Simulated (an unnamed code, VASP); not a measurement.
**One calculation of WSe2, two programs**

File INCAR:

```
SYSTEM = WSe2
ALGO     = Normal         ! electronic algorithm
DIPOL    = 0.5 0.5 0.374
EDIFF    = 1E-6           ! SCF threshold, eV
ENCUT    = 400            ! plane-wave cutoff, eV
GGA_COMPAT= .False.      
IDIPOL   = 3            
ISIF     = 2              ! what is computed and relaxed
ISMEAR   = 0              ! smearing method
LASPH    = .True.         ! aspherical terms in the spheres
LCHARG   = .True.         ! write CHGCAR
LDIPOL   = .True.       
LELF     = .True.         ! ELF
LREAL    = .False.        ! projectors in reciprocal space
LVACPOTAV= .True.       
LVHAR    = .True.       
LWAVE    = .False.        ! write WAVECAR
NBANDS   = 20             ! bands
NELM     = 120            ! most SCF steps
NELMDL   = -8           
PREC     = Accurate       ! precision mode
SIGMA    = 0.04           ! smearing width, eV
```

KPOINTS

```
k-points
0
Gamma
  12 12 1
  0 0 0
```

POSCAR

```
WSe2
1.0
    3.2142827939      0.0000000000      0.0000000000
   -1.6071413970      2.7836505545      0.0000000000
    0.0000000000      0.0000000000     24.5600000000
Se W
2 1
Direct
    0.6666666667      0.3333333333      0.3061343694
    0.6666666667      0.3333333333      0.4428751203
    0.3333333333      0.6666666667      0.3744318586
```

Input for the unnamed code:

```yaml
crystal:
  lattice:
    - [3.2142827737, 0.0, 0.0]
    - [-1.6071413868, 2.783650537, 0.0]
    - [0.0, 0.0, 24.56]
  atoms:
    - { symbol: Se, position: [0.6666666667, 0.3333333333, 0.3061343679] }
    - { symbol: W, position: [0.3333333333, 0.6666666667, 0.3744318573] }
    - { symbol: Se, position: [0.6666666667, 0.3333333333, 0.4428751194] }
basis:
  ecutwfc: 420
kpoints:
  mp_grid: { grid: [12, 12, 1] }
hamiltonian:
  xc: lda
  pseudopotentials: { kind: paw, paw: { folder: soft_1 } }
scf:
  occupations: { method: gaussian, width: 0.04 }
  n_extra_bands: 7
  max_iter: 160
output:
  forces: true
  eigenvalues: true
  write_density: true
  write_potential: true
  elf: true
  volumetric_format: npy
efield:
  axis: 3
  dipole_correction: true
```

Alike in both runs: task single point; functional LDA; k mesh 12 × 12 × 1; occupations gaussian, width 0.04 eV; no spin polarisation.

```csv
,VASP,unnamed code
version,VASP 6.6.1,unnamed code
potentials or method,"VASP PAW LDA potentials, release 64 (Se, W_sv), cutoff 400 eV","scalar-relativistic, plane waves, PAW"
valence electrons in the cell,26,46
```

|  | VASP | unnamed code | unnamed code less VASP |
| --- | --- | --- | --- |
| gap on the k mesh at the Fermi level (eV) | 1.63 | 1.63 | -0.006 |
| least direct gap on the mesh (eV) | 1.90 | 1.90 | -0.003 |
| rms of the force components (eV/Å) | 0.045 | 0.026 | -0.0192 |

The unnamed code warns that its potentials were made for another functional, while VASP's fit it. LDA's correlation is that of Perdew and Zunger in VASP and of Perdew and Wang (1992) in the unnamed code. VASP's potentials hold 26 valence electrons a cell and the unnamed code's 46, so a difference there can come from the potentials and not from the codes. The unnamed code's warnings: xc potential rough in thin density.

Spin-orbit coupling is off throughout.

Cost of the runs:

|  | unnamed code | VASP |
| --- | --- | --- |
| wall time | 15 s | not given |
| run on | 2 threads | 1 core |
| processor | Intel Xeon Platinum 8259CL (Skylake/Cascade Lake) | Intel Xeon 8259CL |
| launch command | `dft run input.yaml --threads 2 --pin off --max-ram 5120MiB --backend cpu --events-out ev --progress --plain --runs-dir out` | `mpirun -np 1 vasp_std > vasp.out` |

Each time is that of a single run on a shared host, so it is rough. A run may also have computed things that aren't shown. The unnamed code was a development build.
